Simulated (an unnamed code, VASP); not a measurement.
## Two plane-wave programs on MgSnO2

The input INCAR:

```
SYSTEM = MgSnO2
  ALGO = Normal
  EDIFF = 1E-6
  ENCUT = 840
  GGA = PE
  GGA_COMPAT = .FALSE.
  ISIF = 2
  ISMEAR = 0
  LASPH = .TRUE.
  LCHARG = .FALSE.
  LREAL = .FALSE.
  LWAVE = .FALSE.
  NBANDS = 46
  NELM = 120
  PREC = Accurate
  SIGMA = 0.2
```

File KPOINTS:

```
k-points
0
G
  4 4 4
  0 0 0
```

Contents of POSCAR:

```
MgSnO2
1.0
    5.1719412337      0.0000000000      0.0000000000
    0.0000000000      5.1719412337      0.0000000000
    0.0000000000      0.0000000000      7.0850950958
Mg Sn O
2 2 4
Direct
    0.5000000000      0.5000000000      0.0000000000
    0.5000000000      0.5000000000      0.5000000000
    0.0000000000      0.5000000000      0.5000000000
    0.5000000000      0.0000000000      0.0000000000
    0.0000000000      0.0000000000      0.2500000000
    0.0000000000      0.0000000000      0.7500000000
    0.5000000000      0.5000000000      0.2500000000
    0.5000000000      0.5000000000      0.7500000000
```

Input for the unnamed code:

```yaml
crystal:
  lattice:
    - [5.1719412337, 0.0, 0.0]
    - [0.0, 5.1719412337, 0.0]
    - [0.0, 0.0, 7.0850950958]
  atoms:
    - { symbol: Mg, position: [0.5, 0.5, 0.0] }
    - { symbol: Mg, position: [0.5, 0.5, 0.5] }
    - { symbol: Sn, position: [0.0, 0.5, 0.5] }
    - { symbol: Sn, position: [0.5, 0.0, 0.0] }
    - { symbol: O, position: [0.0, 0.0, 0.25] }
    - { symbol: O, position: [0.0, 0.0, 0.75] }
    - { symbol: O, position: [0.5, 0.5, 0.25] }
    - { symbol: O, position: [0.5, 0.5, 0.75] }
basis:
  ecutwfc: 420
kpoints:
  mp_grid: { grid: [4, 4, 4] }
hamiltonian:
  xc: pbe
scf:
  occupations: { method: gaussian, width: 0.2 }
  lower_state_search: "off"
output:
  forces: true
  stress: true
  eigenvalues: true
```

Alike in both runs: task single point; functional PBE; k mesh 4 × 4 × 4; occupations gaussian, width 0.2 eV; no spin polarisation.

```csv
,VASP,unnamed code
version,VASP 6.6.1,unnamed code
potentials or method,"VASP PAW PBE potentials, release 64 (Mg_sv, Sn_d, O)","scalar-relativistic, plane waves, PAW"
plane-wave cutoff (eV),840,420
valence electrons in the cell,72,72
```

|  | VASP | unnamed code | unnamed code less VASP |
| --- | --- | --- | --- |
| gap on the k mesh at the Fermi level (eV) | none | none | - |
| pressure (GPa) | 0.1 | 0.1 | +0.02 |
| traceless stress, the component that is largest in VASP (GPa) | 0.28 | 0.07 | -0.203 |

A gap of «none» marks a metal or a gap that the smearing closes.

Cost of the runs:

- unnamed code: 5.4 s of wall time on 1 thread of an Intel Xeon 6975P-C (Granite Rapids), started by `dft run input.yaml --threads 1 --pin off --max-ram 2560MiB --backend cpu --events-out ev --progress --plain --runs-dir out`.

Each run was timed once on a shared host, so it is rough. A run may also have computed things that aren't shown. The unnamed code was a development build.
